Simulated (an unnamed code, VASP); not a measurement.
Na in VASP and in the unnamed code

Contents of INCAR:

```
SYSTEM = Na
PREC = Accurate
ENCUT = 600
EDIFF = 1E-6
ISMEAR = 0
SIGMA = 0.1
LREAL = .FALSE.
LASPH = .TRUE.
NELM = 80
ALGO = Normal
ISIF = 3
LWAVE = .FALSE.
LCHARG = .FALSE.
GGA = PS
IBRION = 2
NSW = 80
EDIFFG = -0.01
```

Contents of KPOINTS:

```
regular mesh
0
G
  14 14 14
  0 0 0
```

The input POSCAR:

```
Na
1.0
   -2.3413029243      2.3413029243      2.1751101826
    2.3413029243     -2.3413029243      2.1751101826
    2.3413029243      2.3413029243     -2.1751101826
Na
1
Direct
    0.0000000000      0.0000000000      0.0000000000
```

Input for the unnamed code:

```yaml
crystal:
  lattice:
    - [-2.3413029243, 2.3413029243, 2.1751101826]
    - [2.3413029243, -2.3413029243, 2.1751101826]
    - [2.3413029243, 2.3413029243, -2.1751101826]
  atoms:
    - { symbol: Na, position: [0.0, 0.0, 0.0] }
basis:
  ecutwfc: 420
kpoints:
  mp_grid: { grid: [14, 14, 14] }
hamiltonian:
  xc: pbesol
scf:
  occupations: { method: gaussian, width: 0.1 }
output:
  forces: true
  stress: true
  eigenvalues: true
relax:
  adjacent_minimum: "off"
  f_tol: 0.01
  max_steps: 60
  cell: { stress_tol: 0.1 }
```

Alike in both runs: task relaxation of cell and atoms; functional PBEsol; k mesh 14 × 14 × 14; occupations gaussian, width 0.1 eV; no spin polarisation.

|  | VASP | unnamed code |
| --- | --- | --- |
| version | VASP 6.6.1 | unnamed code |
| potentials or method | VASP PAW PBE potentials, release 64 (Na_pv), cutoff 600 eV | scalar-relativistic, plane waves, PAW |
| valence electrons in the cell | 7 | 9 |

|  | VASP | unnamed code | unnamed code less VASP |
| --- | --- | --- | --- |
| gap on the k mesh at the Fermi level, each at its own relaxed structure (eV) | none | none | - |
| relaxed volume (Å³/atom) | 36.13 | 36.44 | +0.312 |
| relaxed cell length with the largest relative difference (Å) | 3.609 | 3.620 | +0.0116 |

VASP's potentials were made for PBE, not for PBEsol. A gap of «none» marks a metal or a gap that the smearing closes. VASP's potentials hold 7 valence electrons a cell and the unnamed code's 9, so a difference there can come from the potentials and not from the codes.

Noted on VASP's run: the volume moved by over 15 %.

How long it took:

|  | VASP | unnamed code |
| --- | --- | --- |
| wall time | not given | 12 s |
| run on | 1 core | 1 thread |
| processor | Intel Xeon 8259CL | not recorded |
| launch command | `mpirun -np 1 vasp_std > vasp.out` | `dft run input.yaml --threads 1 --pin off --max-ram 1331MiB --backend cpu --events-out ev --progress --plain --runs-dir out` |

Each time is that of a single run on a shared host, so it is rough. The unnamed code's time covers its whole relaxation, of 6 steps. The unnamed code was a development build. These times show the scale of the cost.
